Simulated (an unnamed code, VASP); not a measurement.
**SbSe2: VASP beside the unnamed code**

```xyz
3
Lattice="3.8830 0.0000 0.0000 -1.9415 3.3628 0.0000 0.0000 0.0000 6.5009" Properties=species:S:1:pos:R:3 pbc="T T T"
Sb    0.0000    0.0000    0.0000
Se    1.9415    1.1209    4.8227
Se    0.0000    2.2419    1.6782
```

Alike in both runs: task relaxation of cell and atoms; functional PBE; k mesh 12 × 12 × 8; occupations gaussian, width 0.1 eV; no spin polarisation.

```csv
,VASP,unnamed code
version,VASP 6.6.1,unnamed code
potentials or method,"VASP PAW PBE potentials, release 64 (Sb, Se)","scalar-relativistic, plane waves, PAW"
plane-wave cutoff (eV),600,420
valence electrons in the cell,17,47
```

```csv
,VASP,unnamed code,unnamed code less VASP
"gap on the k mesh at the Fermi level, each at its own relaxed structure (eV)",none,none,-
relaxed volume (Å³/atom),28.78,28.82,+0.041
relaxed length of the cell vector where the two differ most in proportion (Å),3.889,3.892,+0.0026
```

A gap of «none» marks a metal or a gap that the smearing closes. VASP's potentials hold 17 valence electrons a cell and the unnamed code's 47, so a difference there can come from the potentials and not from the codes.

Neither program's run includes spin-orbit coupling.
